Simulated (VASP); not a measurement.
Write the native input for VASP 6.6.1 that does the following.

```
Task                   : single point
Functional             : PBEsol
Dispersion             : D3(BJ)
Potentials or basis    : VASP PAW PBE potentials, release 64 (Hf_pv, S, Mo_sv, Se)
Cutoff                 : 400 eV
k mesh                 : 12 × 12 × 1
Occupations            : methfessel-paxton, width 0.1 eV
Spin                   : no spin polarisation
Dipole correction      : yes
Further INCAR settings : ALGO = Normal; EDIFF = 1e-06; NBANDS = 37; NELMDL = -8
```

The structure of Hf3MoSeS (an interface model) lies in POSCAR:

```
Hf3MoSeS
1.0
    3.1756130442      0.0000000000      0.0000000000
   -1.5878065221      2.7501615688      0.0000000000
    0.0000000000      0.0000000000     25.0302564866
Hf S Mo Se
3 1 1 1
Direct
    0.6666666667      0.3333333333      0.2796615370
    0.3333333333      0.6666666667      0.3719784263
    0.6666666667      0.3333333333      0.4731990087
    0.3333333333      0.6666666667      0.5416234677
    0.6666666667      0.3333333333      0.6075109723
    0.3333333333      0.6666666667      0.6749305391
```

One way to write it, as run:

INCAR

```
PREC     = Accurate       # precision mode
ENCUT    = 400            # plane-wave cutoff, eV
EDIFF    = 1E-6           # SCF threshold, eV
ISMEAR   = 1              # smearing method
SIGMA    = 0.1            # smearing width, eV
LREAL    = False          # projectors in reciprocal space
LASPH    = True           # aspherical terms in the spheres
NELM     = 120            # most SCF steps
ALGO     = Normal         # electronic algorithm
ISIF     = 2              # what is computed and relaxed
LWAVE    = False          # write WAVECAR
LCHARG   = False          # write CHGCAR
LDIPOL   = True         
IDIPOL   = 3            
DIPOL    = 0.5 0.5 0.491
GGA      = PS             # functional
IVDW     = 12             # dispersion correction
NBANDS   = 37             # bands
GGA_COMPAT= False        
NELMDL   = -8
```

KPOINTS

```
regular mesh
0
Gamma
  12 12 1
```

Potentials or basis: VASP PAW PBE potentials, release 64 (Hf_pv, S, Mo_sv, Se).

Launch:

```bash
$ cat potpaw_PBE.64/Hf_pv/POTCAR potpaw_PBE.64/S/POTCAR potpaw_PBE.64/Mo_sv/POTCAR potpaw_PBE.64/Se/POTCAR > POTCAR
$ mpirun -np 1 vasp_std > vasp.out
```

It gave:

The largest force is 0.066 eV/Å, the band gap on the k mesh is zero (bands 28 and 29 overlap by 0.73 eV) and the dispersion energy per atom is -0.414 eV.

Caveat: the PAW data sets were made with another functional, which shifts forces and pressure a little; spin-orbit coupling is left out, which moves the levels of the heavy elements.

It took 9.5 min on 1 thread of Intel Xeon 8481C, with other jobs on the host, peak memory 0.38 GiB.
